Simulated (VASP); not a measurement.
# Hf4Si3O16 (a cell with a defect) in VASP: single point with PBE

Aim: the single point of Hf4Si3O16 (a cell with a defect) with PBE.

Everything below comes from runs of VASP 6.6.1. Logs are shortened: lines on timing, memory, paths and dates and some standing lists are left out, and cuts for length are marked.

## Step 1: The cell of the first run

The cell holds a defect, 23 atoms: a = 6.647 Å, b = 6.647 Å, c = 6.015 Å, α = 90.00°, β = 90.00°, γ = 90.00°.

## Step 2: Single point, PBE

Contents of INCAR:

```
PREC = Accurate ; ENCUT = 520
EDIFF = 1E-6 ; ISMEAR = -1
SIGMA = 0.01 ; LREAL = False
LASPH = True ; NELM = 120
ALGO = Normal ; ISIF = 2
LWAVE = False ; LCHARG = True
GGA = PE ; LELF = True
LVHAR = True ; NELECT = 152.0
NBANDS = 91 ; GGA_COMPAT = False
```

Contents of KPOINTS:

```
regular mesh
0
Gamma
  1 1 1
```

Contents of POSCAR:

```
Hf4Si3O16
1.0
    6.6465279200      0.0000000000      0.0000000000
    0.0000000000      6.6465279200      0.0000000000
    0.0000000000      0.0000000000      6.0147349600
Hf Si O
4 3 16
Direct
   -0.0016796740      0.0003604890     -0.0086101882
    0.4851313406      0.5032847285      0.4579453656
    0.0285782295      0.5000376196      0.2877004575
    0.5133841370      0.0019486866      0.7514229688
   -0.2434704284      0.5005461558      0.8725647988
    0.4978444445      0.0029140027      0.2426229933
    0.0139024467      0.0006422902      0.5003907936
    0.0240657983      0.8170708173      0.3303904517
    0.5675268419      0.2991530351      0.8199752828
    0.2100325188      0.5000696664      0.5753992525
    0.6972308032      0.0006681684      0.0956072053
    0.3187911080      0.0021689520      0.0596904107
    0.7926651424      0.5000600374      0.5837316230
    0.0253135174      0.1842954720      0.3304315175
    0.5662326323      0.7028376404      0.8161932375
    0.3025624844      0.5026404824      0.1692558370
    0.8144798405      0.0031103458      0.6473867969
   -0.0553323486      0.7049545351      0.9230135720
    0.4879174569      0.1867125234      0.4125596583
   -0.0545587116      0.3008066804      0.9271951361
    0.4862675729      0.8194145974      0.4128713928
    0.1929330645      0.0012075478      0.6833576255
    0.7204357008      0.5036676352      0.1611031918
```

Potentials or basis: VASP PAW PBE potentials, release 64 (Hf_pv, Si, O).

Run with:

```console
$ cat potpaw_PBE.64/Hf_pv/POTCAR potpaw_PBE.64/Si/POTCAR potpaw_PBE.64/O/POTCAR > POTCAR
$ mpirun -np 1 vasp_gam > vasp.out
```

OUTCAR:

```text
PREC = Accurate
   ENCUT = 520
   EDIFF = 1E-6
   ISMEAR = -1
   LREAL = False
   LASPH = True
   NELM = 120
   ISIF = 2
   GGA = PE
   NELECT = 152.0

 ion  position               nearest neighbor table
   1  0.998  0.000  0.991-  18 2.04  20 2.06  11 2.10  12 2.17  22 2.26   8 2.38  14 2.38  17 2.40
                             7 2.96   7 3.06   4 3.53   4 3.72   3 3.77   3 3.78
   2  0.485  0.503  0.458-  10 1.96  16 2.12  21 2.12  19 2.12  13 2.18  23 2.37  15 2.59   9 2.62
                             5 3.08   3 3.20   3 3.75   4 3.76   4 3.78
   3  0.029  0.500  0.288-  16 1.96  10 2.11  14 2.11   8 2.12  23 2.19  13 2.37  20 2.60  18 2.64
                             5 3.08   2 3.20   2 3.75   1 3.77   1 3.78
   4  0.513  0.002  0.751-   9 2.05  15 2.06  17 2.10  22 2.17  12 2.26  21 2.38  19 2.39  11 2.40
                             6 2.96   6 3.06   1 3.53   1 3.72   2 3.76   2 3.78
   5  0.757  0.501  0.873-  23 1.75  13 1.75  20 1.86   9 1.86  18 1.87  15 1.88   2 3.08   3 3.08

   6  0.498  0.003  0.243-  11 1.59  19 1.59  21 1.59  12 1.62   4 2.96   4 3.06
   7  0.014  0.001  0.500-   8 1.59  17 1.59  14 1.59  22 1.62   1 2.96   1 3.06
   8  0.024  0.817  0.330-   7 1.59   3 2.12   1 2.38
   9  0.568  0.299  0.820-   5 1.86   4 2.05   2 2.62
  10  0.210  0.500  0.575-   2 1.96   3 2.11
  11  0.697  0.001  0.096-   6 1.59   1 2.10   4 2.40
  12  0.319  0.002  0.060-   6 1.62   1 2.17   4 2.26
  13  0.793  0.500  0.584-   5 1.75   2 2.18   3 2.37
  14  0.025  0.184  0.330-   7 1.59   3 2.11   1 2.38
  15  0.566  0.703  0.816-   5 1.88   4 2.06   2 2.59
  16  0.303  0.503  0.169-   3 1.96   2 2.12
  17  0.814  0.003  0.647-   7 1.59   4 2.10   1 2.40
  18  0.945  0.705  0.923-   5 1.87   1 2.04   3 2.64
  19  0.488  0.187  0.413-   6 1.59   2 2.12   4 2.39
  20  0.945  0.301  0.927-   5 1.86   1 2.06   3 2.60
  21  0.486  0.819  0.413-   6 1.59   2 2.12   4 2.38
  22  0.193  0.001  0.683-   7 1.62   4 2.17   1 2.26
  23  0.720  0.504  0.161-   5 1.75   3 2.19   2 2.37

  LATTYP: Found a simple tetragonal cell.
 ALAT       =     6.6465279200
 C/A-ratio  =     0.9049439094

  Lattice vectors:

 A1 = (   6.6465279200,   0.0000000000,   0.0000000000)
 A2 = (   0.0000000000,   6.6465279200,   0.0000000000)
 A3 = (   0.0000000000,   0.0000000000,   6.0147349600)

Analysis of symmetry for initial positions (statically):
=====================================================================
 Subroutine PRICEL returns:
 Original cell was already a primitive cell.

 Routine SETGRP: Setting up the symmetry group for a
 simple tetragonal supercell.

 Subroutine GETGRP returns: Found  1 space group operations
 (whereof  1 operations were pure point group operations)
 out of a pool of 16 trial point group operations.

The static configuration has the point symmetry C_1 .

Analysis of symmetry for dynamics (positions and initial velocities):
=====================================================================
 Subroutine PRICEL returns:
 Original cell was already a primitive cell.

 Routine SETGRP: Setting up the symmetry group for a
 simple tetragonal supercell.

 Subroutine GETGRP returns: Found  1 space group operations
 (whereof  1 operations were pure point group operations)
 out of a pool of 16 trial point group operations.

The dynamic configuration has the point symmetry C_1 .

 Subroutine INISYM returns: Found  1 space group operations
 (whereof  1 operations are pure point group operations),
 and found     1 'primitive' translations

----------------------------------------------------------------------------------------

                                     Primitive cell

  volume of cell :     265.7089

  direct lattice vectors                    reciprocal lattice vectors
     6.646527920  0.000000000  0.000000000     0.150454495  0.000000000  0.000000000
     0.000000000  6.646527920  0.000000000     0.000000000  0.150454495  0.000000000
     0.000000000  0.000000000  6.014734960     0.000000000  0.000000000  0.166258365

  length of vectors
     6.646527920  6.646527920  6.014734960     0.150454495  0.150454495  0.166258365

  position of ions in fractional coordinates (direct lattice)
     0.998320326  0.000360489  0.991389812
     0.485131341  0.503284728  0.457945366
     0.028578229  0.500037620  0.287700458
     0.513384137  0.001948687  0.751422969
     0.756529572  0.500546156  0.872564799
     0.497844444  0.002914003  0.242622993
[... 15 lines left out ...]
     0.192933064  0.001207548  0.683357626
     0.720435701  0.503667635  0.161103192

  ion indices of the primitive-cell ions
   primitive index   ion index
                 1           1
                 2           2
                 3           3
                 4           4
                 5           5
                 6           6
[... 15 lines left out ...]
                22          22
                23          23

----------------------------------------------------------------------------------------

 KPOINTS: regular mesh

Automatic generation of k-mesh.
 Grid dimensions read from file:
 generate k-points for:    1    1    1

 Generating k-lattice:

  Cartesian coordinates                     Fractional coordinates (reciprocal lattice)
     0.150454495  0.000000000  0.000000000     1.000000000  0.000000000  0.000000000
     0.000000000  0.150454495  0.000000000     0.000000000  1.000000000  0.000000000
     0.000000000  0.000000000  0.166258365     0.000000000  0.000000000  1.000000000

  Length of vectors
     0.150454495  0.150454495  0.166258365

  Shift w.r.t. Gamma in fractional coordinates (k-lattice)
     0.000000000  0.000000000  0.000000000

 Subroutine IBZKPT returns following result:
 ===========================================

 Found      1 irreducible k-points:

 Following reciprocal coordinates:
            Coordinates               Weight
  0.000000  0.000000  0.000000      1.000000
   k-points           NKPTS =      1   k-points in BZ     NKDIM =      1   number of bands    NBANDS=     91
   number of dos      NEDOS =    301   number of ions     NIONS =     23
   total plane-waves  NPLWV = 120000
   dimension x,y,z NGX =    50 NGY =   50 NGZ =   48
   dimension x,y,z NGXF=   100 NGYF=  100 NGZF=   96
   ions per type =               4   3  16
   NGX,Y,Z   is equivalent  to a cutoff of  12.51, 12.51, 13.27 a.u.
   NGXF,Y,Z  is equivalent  to a cutoff of  25.01, 25.01, 26.53 a.u.
 SYSTEM =  unknown system
   PREC   = accura    normal or accurate (medium, high low for compatibility)
   ISTART =      0    job   : 0-new  1-cont  2-samecut
   ICHARG =      2    charge: 1-file 2-atom 10-const
   ISPIN  =      1    spin polarized calculation?
   LNONCOLLINEAR =      F non collinear calculations
   LSORBIT =      F    spin-orbit coupling
   LASPH  =      T    aspherical Exc in radial PAW
   ENCUT  =  520.0 eV  38.22 Ry    6.18 a.u.  12.36 12.36 11.18*2*pi/ulx,y,z
   NELM   =    120;   NELMIN=  2; NELMDL= -5     # of ELM steps
   EDIFF  = 0.1E-05   stopping-criterion for ELM
   LREAL  =      F    real-space projection
   EDIFFG = 0.1E-04   stopping-criterion for IOM
   NSW    =      0    number of steps for IOM
   IBRION =     -1    ionic relax: 0-MD 1-quasi-New 2-CG
   NFREE  =      0    steps in history (QN), initial steepest desc. (CG)
   ISIF   =      2    stress and relaxation
   ISYM   =      2    0-nonsym 1-usesym 2-fastsym
   POTIM  = 0.5000    time-step for ionic-motion
   TEBEG  =    0.0;   TEEND  =   0.0 temperature during run
   PSTRESS=    0.0 pullay stress
   NELECT =     152.0000    total number of electrons
   NUPDOWN=      -1.0000    fix difference up-down
   EMIN   =  10.00;   EMAX   =-10.00  energy-range for DOS
   EFERMI =   0.00;   METHOD = LEGACY
   ISMEAR =    -1;   SIGMA  =   0.01  broadening in eV -4-tet -1-fermi 0-gaus
   EFERMI_NEDOS =   21; number of points for ismear=-14 and -15
   IALGO  =     38    algorithm
   IMIX   =      4    mixing-type and parameters
     AMIX     =   0.40;   BMIX     =  1.00
     AMIX_MAG =   1.60;   BMIX_MAG =  1.00
  volume/ion in A,a.u.               =      11.55        77.96
  Fermi-wavevector in a.u.,A,eV,Ry     =   1.359004  2.568145 25.128478  1.846891
  Thomas-Fermi vector in A             =   2.485789
   LORBIT       =      0    0 simple, 1 ext, 2 COOP (PROOUT), +10 PAW based schemes
   GGA     = PE    functional components
   LHFCALC =     F    Hartree Fock is set to
   AEXX    =    0.0000 exact exchange contribution
   IVDW    =     0    specifies the selected vdW correction
   LEPSILON=     F    determine dielectric tensor
   LRPA    =     F    only Hartree local field effects (RPA)
 non-spin polarized calculation
  energy-cutoff  :      520.00
  volume of cell :      265.71
 maximum number of plane-waves:      3592
 NGX is ok and might be reduce to    50
   NGX = 25   NGY = 25   NGZ = 23

 number of electron     152.0000002 magnetization

 Free energy of the ion-electron system (eV)
  ---------------------------------------------------
  ext. energy  EPLUGINS =         0.00000000
  ---------------------------------------------------
  free energy    TOTEN  =      -182.44900201 eV

  energy without entropy =     -182.44900201  energy(sigma->0) =     -182.44900201

 E-fermi :   3.8989     XC(G=0): -10.8612

 val. band max:        3.5519565989   @ k =   0.0000   0.0000   0.0000
 cond. band min:       7.5889375954   @ k =   0.0000   0.0000   0.0000
 fundamental gap:      4.0369809965
 Fermi energy:         3.8988620912

 k-point     1 :       0.0000    0.0000    0.0000
  band No.  band energies     occupation
      1     -27.7100      2.00000
      2     -27.6652      2.00000
      3     -27.6462      2.00000
      4     -27.5280      2.00000
      5     -27.3719      2.00000
      6     -27.3541      2.00000
[... 80 lines left out ...]
     87       8.9269      0.00000
     88       9.0135      0.00000
 [bands above 88 left out]

------------------------ aborting loop because EDIFF is reached ----------------------------------------

  FORCE on cell =-STRESS in cart. coord.  units (eV):
  Direction    XX          YY          ZZ          XY          YZ          ZX
  --------------------------------------------------------------------------------------
  -------------------------------------------------------------------------------------
  Total       28.6270409     22.9946271     41.1927942     -0.1737642     -0.3960740     -4.5922847
  in kB      172.6159327    138.6534857    248.3851758     -1.0477667     -2.3882555    -27.6906550
  external PRESSURE =     186.5515314 kB  Pullay stress =       0.0000000 kB

 VOLUME and BASIS-vectors are now :
 -----------------------------------------------------------------------------
  energy-cutoff  :      520.00
  volume of cell :      265.71
      direct lattice vectors                 reciprocal lattice vectors
     6.646527920  0.000000000  0.000000000     0.150454495  0.000000000  0.000000000
     0.000000000  6.646527920  0.000000000     0.000000000  0.150454495  0.000000000
     0.000000000  0.000000000  6.014734960     0.000000000  0.000000000  0.166258365

 POSITION                                       TOTAL-FORCE (eV/Angst)
 -----------------------------------------------------------------------------------
      6.63536      0.00240      5.96295        -0.042952      0.030089      0.001366
      3.22444      3.34510      2.75442        -0.072818     -0.011235     -0.070173
      0.18995      3.32351      1.73044         0.058260      0.001066      0.066892
      3.41222      0.01295      4.51961         0.062141      0.006012      0.026130
      5.02829      3.32689      5.24825         0.003417      0.037511     -0.038915
      3.30894      0.01937      1.45931        -0.003175      0.005010     -0.007181
[... 15 lines left out ...]
      1.28233      0.00803      4.11022         0.108550     -0.000276      0.108673
      4.78840      3.34764      0.96899         0.042851     -0.001372      0.123501
 -----------------------------------------------------------------------------------
    total drift:                               -0.000469      0.001675      0.000445

  FREE ENERGIE OF THE ION-ELECTRON SYSTEM (eV)
  ---------------------------------------------------
  free  energy   TOTEN  =      -182.4490020089 eV

  energy  without entropy=     -182.4490020089  energy(sigma->0) =     -182.44900201
```

It took 41 s on 1 thread of Intel Xeon 8481C, shared host; peak memory 0.32 GiB.

Results:

- Free energy: -182.4490 eV
- Largest force: 0.202 eV/Å

Forces on the atoms (eV/Å):
```
Hf  -0.043  0.030  0.001
Hf  -0.073 -0.011 -0.070
Hf   0.058  0.001  0.067
Hf   0.062  0.006  0.026
Si   0.003  0.038 -0.039
Si  -0.003  0.005 -0.007
Si  -0.003  0.039  0.020
O    0.002 -0.168 -0.096
O   -0.032 -0.132 -0.051
O    0.070  0.015 -0.119
O    0.152  0.012 -0.119
O   -0.103  0.001 -0.111
O   -0.070  0.002 -0.134
O    0.004  0.133 -0.101
O   -0.009  0.117 -0.054
O   -0.044  0.017  0.125
O   -0.154 -0.027  0.114
O   -0.001  0.096  0.051
O    0.003  0.134  0.092
O    0.027 -0.140  0.055
O    0.000 -0.165  0.117
O    0.109  0.000  0.109
O    0.043 -0.001  0.124
```

Caveat: the k points lie up to 1.04 Å⁻¹ apart, too coarse for converged energies, forces and pressures; the cell carries a net charge on a neutralising background, which shifts energy and pressure; the cell is charged against a uniform background, so pressure and absolute levels hang on convention; spin-orbit coupling is left out, which moves the levels of the heavy elements.
